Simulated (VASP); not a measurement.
# Ti2Co: single point with r2SCAN

Ti2Co:

```
Ti Co
1.0
     0.00000    3.36500    3.36500
     3.36500    0.00000    3.36500
     3.36500    3.36500    0.00000
Ti Co
4 2
Direct
  0.12500 0.12500 0.12500
  0.62500 0.12500 0.12500
  0.12500 0.12500 0.62500
  0.12500 0.62500 0.12500
  0.50000 0.50000 0.50000
  0.75000 0.75000 0.75000
```

| Property | Result |
| --- | --- |
| Program | VASP 6.6.1 |
| Task | single point |
| Functional | r2SCAN |
| Potentials or basis | VASP PAW PBE potentials, release 64 (Ti_sv, Co) |
| Cutoff | 520 eV |
| k mesh | 10 × 10 × 10 |
| Occupations | gaussian, width 0.1 eV |
| Spin | no spin polarisation |

| Item | Value |
| --- | --- |
| Pressure | 20.6 GPa |
| Band gap on the k mesh | zero (bands 33 and 34 overlap by 0.66 eV) |

Levels at points of the mesh, in eV from the Fermi level:
```csv
k point,band 30,band 31,band 32,band 33,band 34,band 35,band 36,band 37
"(0.00, 0.00, 0.00)",-1.07,-1.07,0.07,0.07,0.14,0.14,0.14,4.18
"(0.50, 0.00, 0.00)",-0.46,-0.46,-0.36,-0.23,-0.23,1.14,1.19,1.19
"(0.50, 0.50, 0.00)",-0.70,-0.34,-0.34,0.39,0.39,0.77,0.77,1.73
```

Run time: 23 min on 1 thread of Intel Xeon 8259CL (shared host), peak memory 0.3 GiB.

Caveat: the cell stands under pressure; the PAW data sets were made with another functional, which shifts forces and pressure a little; the run has no spin polarisation. Spin polarisation is off, so any magnetic state and its effect on volume and gap are missing.
